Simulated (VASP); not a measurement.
HfSi (zincblende type), 2 atoms in the cell. It takes space group F-43m (No. 216, cubic). The conventional cell has a = 5.976 Å, b = 5.976 Å, c = 5.976 Å, α = 90.00°, β = 90.00°, γ = 90.00°. Hf (site symmetry -43m) has 4 Si at 2.59 Å within 3.4 Å. Within 3.4 Å of Si (site symmetry -43m) lie 4 Hf at 2.59 Å. 

| Quantity | Value |
| --- | --- |
| Program | VASP 6.6.1 |
| Task | single point |
| Functional | PBE |
| Potentials or basis | VASP PAW PBE potentials, release 64 (Hf_pv, Si) |
| Cutoff | 500 eV |
| k mesh | 12 × 12 × 12 |
| Occupations | fermi-dirac, width 0.05 eV |
| Spin | no spin polarisation |
| Dipole correction | no |
| Further INCAR settings | ALGO = Normal; EDIFF = 1e-06; NBANDS = 14 |

Potentials or basis: VASP PAW PBE potentials, release 64 (Hf_pv, Si).

The run is started by

```sh
$ cat potpaw_PBE.64/Hf_pv/POTCAR potpaw_PBE.64/Si/POTCAR > POTCAR
$ mpirun -np 1 vasp_std > vasp.out
```

Hardware: 1 thread of Intel Xeon 8481C, with other jobs on the host.

**Question.** How long does it take, and how much memory?

**Answer.** Run time: 26 s on 1 thread of Intel Xeon 8481C, on a shared host, peak memory 0.21 GiB. Counts: scf iterations 13, k points 72.
